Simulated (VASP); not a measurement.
# RaSe: single point with PBE

RaSe:

```
Ra Se
1.0
     0.00000    3.85040    3.85040
     3.85040    0.00000    3.85040
     3.85040    3.85040    0.00000
Ra Se
1 1
Direct
  0.00000 0.00000 0.00000
  0.25000 0.25000 0.25000
```

- Program: VASP 6.6.1
- Task: single point
- Functional: PBE
- Potentials or basis: VASP PAW PBE potentials, release 64 (Ra_sv, Se)
- Cutoff: 520 eV
- k mesh: 8 × 8 × 8
- Occupations: gaussian, width 0.05 eV
- Spin: no spin polarisation
- Dipole correction: no
- Further INCAR settings: ALGO = Normal; EDIFF = 1e-06; NBANDS = 15

| Quantity | Value |
| --- | --- |
| Pressure | -1.3 GPa |
| Band gap on the k mesh | 1.91 eV (least direct gap 2.42 eV) |

Levels at points of the mesh, in eV from the valence-band top:
```csv
k point,band 4,band 5,band 6,band 7,band 8,band 9,band 10,band 11,band 12,band 13
"(0.00, 0.00, 0.00)",-10.37,-10.26,-0.51,-0.51,-0.51,1.91,4.89,4.89,6.26,6.26
"(0.50, 0.00, 0.00)",-10.40,-9.47,-0.66,-0.31,-0.31,4.00,4.41,4.94,4.94,5.98
"(0.50, 0.50, 0.00)",-10.44,-9.30,-1.03,-0.01,-0.01,3.29,4.18,5.94,5.94,6.08
```

Run time: 68 s on 1 thread of Intel(R) Xeon(R) Platinum 8259CL CPU @ 2.50GHz (Skylake/Cascade Lake), with other jobs on the host, peak memory 0.28 GiB.

Caveat: spin-orbit coupling is left out, which moves the levels of the heavy elements. A k mesh can miss the band edges.
